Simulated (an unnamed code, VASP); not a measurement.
# C: VASP beside the unnamed code

The input INCAR:

```
  PREC = Accurate
  ENCUT = 600
  EDIFF = 1E-6
  ISMEAR = 0
  SIGMA = 0.1
  LREAL = False
  LASPH = True
  NELM = 120
  ALGO = Normal
  ISIF = 2
  LWAVE = False
  LCHARG = True
  GGA = PS
  LELF = True
  LVHAR = True
  NBANDS = 11
  GGA_COMPAT = False
```

The input KPOINTS:

```
Automatic mesh
0
Gamma
  18 18 4
```

The input POSCAR:

```
C
1.0
    2.3732744192     -0.0020386212      0.0449970374
   -1.1884027074      2.0583772694      0.0000062602
    0.1561560776      0.0901818395      8.7516446238
C
2
Direct
    0.3425103801      0.6712551951     -0.0174481269
    0.6574896199      0.3287448049      0.0174481269
```

Input for the unnamed code:

```yaml
crystal:
  lattice:
    - [2.3732744192, -0.0020386212, 0.0449970374]
    - [-1.1884027074, 2.0583772694, 6.2602e-06]
    - [0.1561560776, 0.0901818395, 8.7516446238]
  atoms:
    - { symbol: C, position: [0.3425103801, 0.6712551951, -0.0174481269] }
    - { symbol: C, position: [0.6574896199, 0.3287448049, 0.0174481269] }
basis:
  ecutwfc: 420
kpoints:
  mp_grid: { grid: [18, 18, 4] }
hamiltonian:
  xc: pbesol
scf:
  occupations: { method: gaussian, width: 0.1 }
output:
  forces: true
  stress: true
  eigenvalues: true
  write_density: true
  write_potential: true
  elf: true
  volumetric_format: npy
```

Alike in both runs: task single point; functional PBEsol; k mesh 18 × 18 × 4; occupations gaussian, width 0.1 eV; no spin polarisation.

```csv
,VASP,unnamed code
version,VASP 6.6.1,unnamed code
potentials or method,"VASP PAW PBE potentials, release 64 (C)","scalar-relativistic, plane waves, PAW"
plane-wave cutoff (eV),600,420
valence electrons in the cell,8,8
```

|  | VASP | unnamed code | unnamed code less VASP |
| --- | --- | --- | --- |
| gap on the k mesh at the Fermi level (eV) | 0.26 | 0.26 | 0.000 |
| least direct gap on the mesh (eV) | 0.26 | 0.26 | 0.000 |
| rms of the force components (eV/Å) | 3.063 | 3.077 | +0.0148 |

VASP's potentials were made for PBE, not for PBEsol. Atom by atom the forces differ by 0.016 eV/Å (rms over components). The functional is the same, so the differences come from potentials, cutoffs and numerics. The unnamed code's warnings: near symmetry operations not taken, xc potential rough in thin density.

How long it took:

- unnamed code: 33 s of wall time on 1 thread (processor not recorded), started by `dft run input.yaml --threads 1 --pin off --max-ram 1331MiB --backend cpu --events-out ev --progress --plain --runs-dir out`.

Each run was timed once on a host shared with other jobs, which can slow it. A time includes anything else that the run computed. The unnamed code was a development build.
